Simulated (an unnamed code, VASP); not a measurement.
## ZrGa3: VASP beside the unnamed code

File INCAR:

```
PREC = Accurate
ENCUT = 400
EDIFF = 1E-8
ISMEAR = -1
SIGMA = 0.03
LREAL = F
LASPH = T
NELM = 120
ALGO = Normal
ISIF = 2
LWAVE = F
LCHARG = F
GGA = CA
LEFG = T
NBANDS = 34
GGA_COMPAT = F
```

Contents of KPOINTS:

```
Automatic mesh
0
Gamma
  12 12 12
```

File POSCAR:

```
ZrGa3
1.0
   -1.9220000000      2.0092900000      4.3645000000
    2.0092900000     -1.9220000000      4.3645000000
    1.9617100000      1.9617100000     -4.3247900000
Zr Ga
1 3
Direct
    0.0000000000      0.0000000000      0.0000000000
    0.5000000000      0.5000000000      0.0000000000
    0.7500000000      0.2500000000      0.5000000000
    0.2500000000      0.7500000000      0.5000000000
```

Input for the unnamed code:

```yaml
crystal:
  lattice:
    - [-1.922, 2.00929, 4.3645]
    - [2.00929, -1.922, 4.3645]
    - [1.96171, 1.96171, -4.32479]
  atoms:
    - { symbol: Zr, position: [0.0, 0.0, 0.0] }
    - { symbol: Ga, position: [0.5, 0.5, 0.0] }
    - { symbol: Ga, position: [0.75, 0.25, 0.5] }
    - { symbol: Ga, position: [0.25, 0.75, 0.5] }
kpoints:
  mp_grid: { grid: [12, 12, 12] }
scf:
  occupations: { method: fermi_dirac, width: 0.03 }
hamiltonian:
  xc: lda
  pseudopotentials: { kind: all_electron, datasets: crystal }
output:
  forces: true
  stress: true
  eigenvalues: true
  efg: { contact_densities: true }
```

Change from the starting cell: equal xy, yz and zx shear strains of +2 %, crystal datasets.

Alike in both runs: task electric field gradients; functional LDA; k mesh 12 × 12 × 12; occupations fermi-dirac, width 0.03 eV; no spin polarisation.

```csv
,VASP,unnamed code
version,VASP 6.6.1,unnamed code
potentials or method,"VASP PAW LDA potentials, release 64 (Zr_sv, Ga_d), cutoff 400 eV","all-electron PAW with datasets made for the crystal, scalar-relativistic"
```

|  | VASP | unnamed code | unnamed code less VASP |
| --- | --- | --- | --- |
| rms of the force components (eV/Å) | 0.004 | 0.004 | +0.0004 |
| size of Vzz on the site where it differs most (V/Å²) | 96.7 | 98.9 | +2.14 |

LDA's correlation is that of Perdew and Zunger in VASP and of Perdew and Wang (1992) in the unnamed code. Atom by atom the forces differ by 0.000 eV/Å (rms over components). The unnamed code ran all-electron here, and VASP with PAW potentials.

Time and hardware:

- unnamed code: 102 s of wall time on 1 thread of an Intel Xeon 6975P-C (Granite Rapids), started by `dft run input.yaml --threads 1 --pin off --max-ram 4096MiB --backend cpu --events-out ev --progress --plain --runs-dir out`.

Each time is that of a single run on a host shared with other jobs, which can slow it. A time includes anything else that the run computed. The unnamed code was a development build. These times show the scale of the cost.
